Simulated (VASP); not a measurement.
# B16As16F (a cell with a defect) in VASP: further runs, part 2 of 2

VASP 6.6.1.

### 3 Single point, PBE

Contents of INCAR:

```
PREC = Accurate
ENCUT = 520
EDIFF = 1E-6
ISMEAR = -1
SIGMA = 0.01
LREAL = Auto
LASPH = True
NELM = 120
ALGO = Normal
ISIF = 2
LWAVE = False
LCHARG = False
GGA = PE
NELECT = 136.0
NBANDS = 90
GGA_COMPAT = False
```

Contents of KPOINTS:

```
regular mesh
0
Gamma
  1 1 1
```

Contents of POSCAR:

```
B16As16F
1.0
   -4.8093418000      4.8093418000     -4.8093418000
    4.8093418000      4.8093418000      4.8093418000
    4.8093418000     -4.8093418000     -4.8093418000
B As F
16 16 1
Direct
    0.0140348727      0.0086829969      0.7610727522
   -0.0009267380      0.2465345674      0.4954095797
   -0.0126302106      0.4952178695      0.2475419817
    0.0020874998      0.7480835527     -0.0030846217
    0.2528450983     -0.0010620996      0.4982716138
    0.2462339025      0.2504854199      0.2475006039
    0.2394628097      0.4937415760     -0.0136971966
    0.2496003715      0.7480967562      0.7489504073
    0.5006350349      0.0002094881      0.2475215008
    0.5006112271      0.2502020131     -0.0067347054
    0.5004927078      0.4951270047      0.7338795300
    0.5006479265      0.7550345039      0.5089112194
    0.7514003268     -0.0011604499     -0.0002713469
    0.7481388617      0.2467167129      0.7460423171
    0.7549346981      0.5046997283      0.5017831130
    0.7615649193      0.7548964393      0.2475006039
    0.0037823263      0.0008824492      0.0015572817
   -0.0030628931      0.2474101550      0.7441564041
   -0.0025615771      0.4976422137      0.4982906393
    0.0039381688      0.7508801932      0.2476362774
    0.2545514648      0.0009342235      0.7506243370
    0.2496497546      0.2469241217      0.4934304108
    0.2306523525      0.4938206929      0.2475549773
    0.2496271943      0.7466034126     -0.0034130450
    0.5005752554     -0.0024325574      0.4984498087
    0.5005459375      0.2561302671      0.2475971868
    0.5004459238      0.4930841056     -0.0232084773
    0.5004192050      0.7508707325      0.7511017412
    0.7515748829     -0.0024482560      0.2475026832
    0.7466746281      0.2469188195     -0.0032789310
    0.7514769485      0.4979033721      0.7443532086
    0.7708944704      0.7639011018      0.5180348172
    0.5010502685      0.6246799718      0.2472898682
```

Potentials or basis: VASP PAW PBE potentials, release 64 (B, As, F).

Started as:

```console
> cat potpaw_PBE.64/B/POTCAR potpaw_PBE.64/As/POTCAR potpaw_PBE.64/F/POTCAR > POTCAR
> mpirun -np 1 vasp_gam > vasp.out
```

OUTCAR:

```text
PREC = Accurate
   ENCUT = 520
   EDIFF = 1E-6
   ISMEAR = -1
   LREAL = Auto
   LASPH = True
   NELM = 120
   ISIF = 2
   GGA = PE
   NELECT = 136.0

 ion  position               nearest neighbor table
   1  0.014  0.009  0.761-  32 2.03  17 2.05  21 2.06  18 2.09
   2  0.999  0.247  0.495-  29 2.07  18 2.08  19 2.09  22 2.09
   3  0.987  0.495  0.248-  23 2.03  19 2.06  30 2.06  20 2.09
   4  0.002  0.748  0.997-  24 2.07  20 2.08  17 2.09  31 2.09
   5  0.253  0.999  0.498-  25 2.07  20 2.08  22 2.09  21 2.09
   6  0.246  0.250  0.248-  22 2.05  17 2.05  23 2.07  26 2.10
[... 14 lines left out ...]
  21  0.255  0.001  0.751-  10 2.05   1 2.06   8 2.09   5 2.09
  22  0.250  0.247  0.493-   6 2.05  11 2.05   5 2.09   2 2.09
  23  0.231  0.494  0.248-   3 2.03   6 2.07  33 2.15   7 2.20  12 2.20
  24  0.250  0.747  0.997-   7 2.05   8 2.07   4 2.07   9 2.10
  25  0.501  0.998  0.498-  12 2.05  14 2.07   5 2.07   9 2.10
  26  0.501  0.256  0.248-  15 2.10  10 2.10   6 2.10   9 2.13
  27  0.500  0.493  0.977-  11 2.03  10 2.07  33 2.15   7 2.20  16 2.20
  28  0.500  0.751  0.751-  12 2.03   8 2.08  13 2.08  11 2.09
  29  0.752  0.998  0.248-  16 2.05   2 2.07  13 2.07   9 2.10
  30  0.747  0.247  0.997-  10 2.05   3 2.06  13 2.09  14 2.09
  31  0.751  0.498  0.744-  15 2.05  11 2.06  14 2.09   4 2.09
  32  0.771  0.764  0.518-   1 2.03  15 2.07  33 2.15  12 2.20  16 2.20
  33  0.501  0.625  0.247-  27 2.15  32 2.15  23 2.15

  LATTYP: Found a body centered cubic cell.
 ALAT       =     9.6186836000

  Lattice vectors:

 A1 = (  -4.8093418000,   4.8093418000,  -4.8093418000)
 A2 = (   4.8093418000,   4.8093418000,   4.8093418000)
 A3 = (   4.8093418000,  -4.8093418000,  -4.8093418000)

Analysis of symmetry for initial positions (statically):
=====================================================================
 Subroutine PRICEL returns:
 Original cell was already a primitive cell.

 Routine SETGRP: Setting up the symmetry group for a
[... 181 lines left out ...]
  Thomas-Fermi vector in A             =   2.239211
   LORBIT       =      0    0 simple, 1 ext, 2 COOP (PROOUT), +10 PAW based schemes
   GGA     = PE    functional components
   LHFCALC =     F    Hartree Fock is set to
   AEXX    =    0.0000 exact exchange contribution
   IVDW    =     0    specifies the selected vdW correction
   LEPSILON=     F    determine dielectric tensor
   LRPA    =     F    only Hartree local field effects (RPA)
 non-spin polarized calculation
  energy-cutoff  :      520.00
  volume of cell :      444.96
 maximum number of plane-waves:      5997
 NGX is ok and might be reduce to    64
   NGX = 31   NGY = 31   NGZ = 31

 number of electron     135.9999999 magnetization

 Free energy of the ion-electron system (eV)
  ---------------------------------------------------
  ext. energy  EPLUGINS =         0.00000000
  ---------------------------------------------------
  free energy    TOTEN  =      -171.12452757 eV

  energy without entropy =     -171.12452757  energy(sigma->0) =     -171.12452757

 E-fermi :   6.3569     XC(G=0): -10.6014

 val. band max:        6.0739816323   @ k =   0.0000   0.0000   0.0000
 cond. band min:       7.3974630012   @ k =   0.0000   0.0000   0.0000
 fundamental gap:      1.3234813689
 Fermi energy:         6.3569446162

 k-point     1 :       0.0000    0.0000    0.0000
  band No.  band energies     occupation
      1     -18.4894      2.00000
      2      -9.1511      2.00000
      3      -6.8913      2.00000
      4      -6.8906      2.00000
      5      -6.8694      2.00000
      6      -6.8683      2.00000
[... 72 lines left out ...]
     79       9.3485      0.00000
     80       9.3730      0.00000
 [bands above 80 left out]

------------------------ aborting loop because EDIFF is reached ----------------------------------------

  FORCE on cell =-STRESS in cart. coord.  units (eV):
  Direction    XX          YY          ZZ          XY          YZ          ZX
  --------------------------------------------------------------------------------------
  -------------------------------------------------------------------------------------
  Total       25.7271286     25.6412760     25.6848233     -6.1985742     -6.1526153     -6.2628062
  in kB       92.6371059     92.3279717     92.4847746    -22.3195515    -22.1540648    -22.5508352
  external PRESSURE =      92.4832841 kB  Pullay stress =       0.0000000 kB

 VOLUME and BASIS-vectors are now :
 -----------------------------------------------------------------------------
  energy-cutoff  :      520.00
  volume of cell :      444.96
      direct lattice vectors                 reciprocal lattice vectors
    -4.809341800  4.809341800 -4.809341800     0.000000000  0.103964330 -0.103964330
     4.809341800  4.809341800  4.809341800     0.103964330  0.103964330  0.000000000
     4.809341800 -4.809341800 -4.809341800     0.103964330  0.000000000 -0.103964330

 POSITION                                       TOTAL-FORCE (eV/Angst)
 -----------------------------------------------------------------------------------
      3.63452     -3.55100     -3.68600         0.011743      0.010472     -0.000923
     -1.23662      3.60796     -6.00181        -0.002054      0.006673      0.004234
     -1.17641      5.93976     -3.55744         0.013277     -0.003125      0.012159
      8.38226     -1.18668     -1.20676        -0.002056      0.002514      0.006594
      5.98457      3.62389      1.19186         0.002121     -0.002885     -0.000035
      1.21076      1.19858     -1.16987        -0.005941      0.010612     -0.005363
[... 25 lines left out ...]
      2.45777      4.88995     -2.52504        -0.000747     -0.002902      0.033135
      1.78388      4.22472     -0.59472        -0.062121     -0.064721     -0.058800
 -----------------------------------------------------------------------------------
    total drift:                                0.027200     -0.000646      0.001378

  FREE ENERGIE OF THE ION-ELECTRON SYSTEM (eV)
  ---------------------------------------------------
  free  energy   TOTEN  =      -171.1245275658 eV

  energy  without entropy=     -171.1245275658  energy(sigma->0) =     -171.12452757
```

Run time: 2 min. Hardware: 1 thread of Intel Xeon 8481C, shared host; peak memory 0.53 GiB.

What came out:

| Quantity | Value |
| --- | --- |
| Free energy | -171.1245 eV |
| Largest force | 0.107 eV/Å |

Forces on the atoms (eV/Å):
```
B    0.012  0.010 -0.001
B   -0.002  0.007  0.004
B    0.013 -0.003  0.012
B   -0.002  0.003  0.007
B    0.002 -0.003  0.000
B   -0.006  0.011 -0.005
B    0.004  0.009 -0.015
B   -0.002 -0.002 -0.002
B    0.004  0.004  0.006
B    0.011  0.000  0.001
B   -0.003  0.013  0.011
B   -0.024  0.008  0.008
B    0.003 -0.001 -0.003
B   -0.001  0.001 -0.004
B   -0.003 -0.004  0.010
B    0.001 -0.015  0.005
As   0.002 -0.008  0.004
As  -0.002  0.003  0.008
As   0.003  0.007 -0.006
As   0.001  0.009 -0.001
As  -0.005  0.000  0.001
As   0.013 -0.007 -0.006
As   0.005  0.021 -0.002
As   0.002  0.000 -0.002
As   0.000  0.002  0.003
As  -0.008 -0.003 -0.004
As   0.039  0.009  0.002
As   0.000  0.003  0.002
As   0.000 -0.003  0.001
As  -0.007  0.004 -0.003
As   0.012 -0.008 -0.005
As  -0.001 -0.003  0.033
F   -0.062 -0.065 -0.059
```

Levels at points of the mesh, in eV from the Fermi level:
| k point | band 64 | band 65 | band 66 | band 67 | band 68 | band 69 | band 70 | band 71 | band 72 | band 73 |
| --- | --- | --- | --- | --- | --- | --- | --- | --- | --- | --- |
| (0.00, 0.00, 0.00) | -0.78 | -0.77 | -0.30 | -0.29 | -0.28 | 1.04 | 1.04 | 1.11 | 1.12 | 1.39 |

Caveat: the k points lie up to 0.92 Å⁻¹ apart, too coarse for converged energies, forces and pressures; the cell carries a net charge on a neutralising background, which shifts energy and pressure; the cell is charged against a uniform background, so pressure and absolute levels hang on convention.

### 4 Single point, PBE0

Contents of POSCAR:

```
B16As16F
1.0
   -4.8093418000      4.8093418000     -4.8093418000
    4.8093418000      4.8093418000      4.8093418000
    4.8093418000     -4.8093418000     -4.8093418000
B As F
16 16 1
Direct
   -0.0009943800     -0.0030583800      0.7449080000
    0.0140780500      0.2625762800      0.5070784700
    0.0021749300      0.4985163700      0.2465417300
   -0.0126674100      0.7490200600     -0.0064066600
    0.2527771000     -0.0002845300      0.4973128200
    0.2496402500      0.2505340800      0.2465404200
    0.2397140700      0.4880662400     -0.0079241000
    0.2462010900      0.7490607400      0.7487768700
    0.5006455200      0.0105362100      0.2533615200
    0.5005043000      0.2355141100     -0.0064923000
    0.5006082000      0.4947998800      0.7483962700
    0.5006443000      0.7491442500      0.4985462200
    0.7549539000      0.0033479800      0.0029856400
    0.7482142600      0.2475848600      0.7451802700
    0.7513456900      0.5012450900      0.4972208300
    0.7612502100      0.7489546100      0.2529327500
   -0.0025590200     -0.0001310200     -0.0039518600
   -0.0029438400      0.2457594600      0.7458979700
    0.0037820400      0.5031313700      0.4992920100
    0.0038158800      0.7491165400      0.2492664000
    0.2495601400     -0.0050882800      0.7452629600
    0.2545953800      0.2521217600      0.4993146000
    0.2496969600      0.4981879000      0.2449876000
    0.2305819000      0.7490985700     -0.0080435100
    0.5005902600      0.0000285100      0.4959324700
    0.5004049100      0.2526741600      0.2492720700
    0.5004628600      0.4783843000     -0.0088508000
    0.5005279500      0.7491783500      0.7544394200
    0.7709376800      0.0196200600      0.2620576900
    0.7515841400      0.2459140400     -0.0036525400
    0.7466355000      0.4981936300      0.7452497300
    0.7515202100      0.7490318500      0.4958792100
    0.5010211300      0.7491807800      0.1260319300
```

Contents of INCAR.step1:

```
SYSTEM = B16As16F
ALGO = Normal ; EDIFF = 1E-5
ENCUT = 520 ; GGA = PE
GGA_COMPAT = .FALSE. ; ISIF = 2
ISMEAR = -1 ; LASPH = .TRUE.
LCHARG = .FALSE. ; LREAL = Auto
LWAVE = .TRUE. ; NBANDS = 90
NELECT = 136.0 ; NELM = 120
PREC = Accurate ; SIGMA = 0.01
```

Contents of INCAR.step2:

```
SYSTEM = B16As16F
AEXX = 0.25 ; ALGO = Normal
EDIFF = 1E-6 ; ENCUT = 520
GGA = PE ; GGA_COMPAT = .FALSE.
ISIF = 2 ; ISMEAR = -1
ISTART = 1 ; LASPH = .TRUE.
LCHARG = .FALSE. ; LHFCALC = .TRUE.
LREAL = Auto ; LWAVE = .FALSE.
NBANDS = 90 ; NELECT = 136.0
NELM = 120 ; PREC = Accurate
PRECFOCK = Fast ; SIGMA = 0.01
```

Contents of KPOINTS:

```
k-points
0
G
  1 1 1
  0 0 0
```

Started as:

```console
> cat potpaw_PBE.64/B/POTCAR potpaw_PBE.64/As/POTCAR potpaw_PBE.64/F/POTCAR > POTCAR
> cp INCAR.step1 INCAR
> mpirun -np 1 vasp_gam > vasp.out
> cp INCAR.step2 INCAR
> mpirun -np 1 vasp_gam > vasp.out
```

Wall time 3.5 min (1 thread of Intel Xeon (Emerald Rapids), shared host); peak memory 0.64 GiB.

The run converged. Its results:

```yaml
Free_energy: -220.2341 eV
Largest_force: 0.210 eV/Å
```

Forces on the atoms (eV/Å):
```
B    0.004 -0.007 -0.002
B   -0.025 -0.034  0.032
B    0.005 -0.003 -0.004
B   -0.022  0.028 -0.030
B   -0.007 -0.004  0.002
B    0.000  0.010 -0.003
B   -0.020  0.032  0.019
B   -0.014  0.012  0.014
B   -0.060  0.015  0.016
B    0.030  0.027  0.027
B   -0.012  0.007  0.007
B   -0.015  0.007  0.009
B   -0.010  0.013  0.012
B   -0.012  0.003 -0.005
B    0.007 -0.001  0.009
B   -0.021  0.026  0.029
As  -0.001  0.000 -0.004
As  -0.026 -0.016  0.018
As  -0.002 -0.003  0.000
As  -0.025  0.023 -0.020
As   0.016  0.012  0.000
As   0.002 -0.007  0.005
As   0.011 -0.015 -0.012
As  -0.021  0.032 -0.179
As   0.022 -0.011 -0.016
As   0.014  0.021  0.014
As   0.207  0.029  0.026
As   0.010 -0.014 -0.017
As  -0.027 -0.190  0.025
As   0.017 -0.002  0.018
As   0.003 -0.001 -0.006
As   0.015 -0.015 -0.008
F   -0.043  0.023  0.024
```

Levels at points of the mesh, in eV from the Fermi level:
```tsv
k point	band 65	band 66	band 67	band 68	band 69	band 70	band 71	band 72
(0.00, 0.00, 0.00)	-0.94	-0.37	-0.36	-0.36	2.63	2.63	2.72	2.72
```

Caveat: the k points lie up to 0.92 Å⁻¹ apart, too coarse for converged energies, forces and pressures; the cell carries a net charge on a neutralising background, which shifts energy and pressure; the cell is charged against a uniform background, so pressure and absolute levels hang on convention; the PAW data sets were made with another functional, which shifts forces and pressure a little.
